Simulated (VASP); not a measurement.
Input of a VASP 6.6.1 run:

INCAR

```
SYSTEM = AlGa
PREC     = Accurate       ! precision mode
ENCUT    = 520            ! plane-wave cutoff, eV
EDIFF    = 1E-7           ! SCF threshold, eV
ISMEAR   = 0              ! smearing method
SIGMA    = 0.1            ! smearing width, eV
LREAL    = .FALSE.        ! projectors in reciprocal space
LASPH    = .TRUE.         ! aspherical terms in the spheres
NELM     = 100            ! most SCF steps
ALGO     = Fast           ! electronic algorithm
ISIF     = 2              ! what is computed and relaxed
LWAVE    = .FALSE.        ! write WAVECAR
LCHARG   = .FALSE.        ! write CHGCAR
GGA      = PE             ! functional
NBANDS   = 15             ! bands
```

Contents of KPOINTS:

```
Automatic mesh
0
G
  24 24 24
  0 0 0
```

The input POSCAR:

```
AlGa
1.0
    1.4666041159      0.8467442829      4.6903836274
   -1.4666041159      0.8467442829      4.6903836274
    0.0000000000     -1.6934885603      4.6903836284
Al Ga
1 1
Direct
    0.0000000000      0.0000000000      0.0000000000
    0.5000000000      0.5000000000      0.5000000000
```

Potentials or basis: VASP PAW PBE potentials, release 64 (Al, Ga_d).

Run with:

```sh
$ cat potpaw_PBE.64/Al/POTCAR potpaw_PBE.64/Ga_d/POTCAR > POTCAR
$ mpirun -np 1 vasp_std > vasp.out
```

Task: Estimate the pressure.

Result: 0.1 GPa.

Task: What does it give for the band gap on the k mesh?

Result: Zero (bands 8 and 9 overlap by 6.24 eV).

Run time: the PBE single point behind this (2 atoms in its input) needed 27 min of wall time on one MPI rank of Intel Xeon Platinum 8259CL (Skylake/Cascade Lake). The host was shared with other jobs.
